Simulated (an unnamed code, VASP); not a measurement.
**W in VASP and in the unnamed code**

Contents of INCAR:

```
SYSTEM = W
PREC = Accurate
ENCUT = 520
EDIFF = 1E-7
ISMEAR = 0
SIGMA = 0.15
LREAL = .FALSE.
LASPH = .TRUE.
NELM = 60
ALGO = Fast
ISIF = 2
LWAVE = .FALSE.
LCHARG = .FALSE.
GGA = PE
NBANDS = 13
```

The input KPOINTS:

```
Automatic mesh
0
G
  22 22 22
  0 0 0
```

POSCAR

```
W
1.0
   -0.9763041750      1.7024158954      1.7024158954
    1.7024158954     -0.9763041750      1.7024158954
    1.7024158954      1.7024158954     -0.9763041750
W
1
Direct
    0.0000000000      0.0000000000      0.0000000000
```

Input for the unnamed code:

```yaml
crystal:
  lattice:
    - [-0.976304175, 1.7024158954, 1.7024158954]
    - [1.7024158954, -0.976304175, 1.7024158954]
    - [1.7024158954, 1.7024158954, -0.976304175]
  atoms:
    - { symbol: W, position: [0.0, 0.0, 0.0] }
basis:
  ecutwfc: 420
kpoints:
  mp_grid: { grid: [22, 22, 22] }
hamiltonian:
  xc: pbe
  pseudopotentials: { kind: paw, paw: { folder: soft_1 } }
scf:
  occupations: { method: gaussian, width: 0.15 }
output:
  forces: true
  stress: true
  eigenvalues: true
```

Alike in both runs: task single point; functional PBE; k mesh 22 × 22 × 22; occupations gaussian, width 0.15 eV; no spin polarisation.

|  | VASP | unnamed code |
| --- | --- | --- |
| version | VASP 6.6.1 | unnamed code |
| potentials or method | VASP PAW PBE potentials, release 64 (W_sv) | scalar-relativistic, plane waves, PAW |
| plane-wave cutoff (eV) | 520 | 420 |
| valence electrons in the cell | 14 | 14 |

|  | VASP | unnamed code | unnamed code less VASP |
| --- | --- | --- | --- |
| gap on the k mesh at the Fermi level (eV) | none | none | - |
| pressure (GPa) | 11.9 | 11.2 | -0.69 |
| traceless stress, the component that is largest in VASP (GPa) | -6.79 | -6.75 | +0.040 |

A gap of «none» marks a metal or a gap that the smearing closes.

Spin-orbit coupling is off throughout.

Time and hardware:

- unnamed code: 9.7 s of wall time on 1 thread of an Arm Neoverse V2, started by `dft run input.yaml --threads 1 --pin off --max-ram 2048MiB --backend cpu --events-out ev --progress --plain --runs-dir out`.

Each time is that of a single run on a host shared with other jobs, which can slow it. A run may also have computed things that aren't shown. The unnamed code was a development build. These times show the scale of the cost.
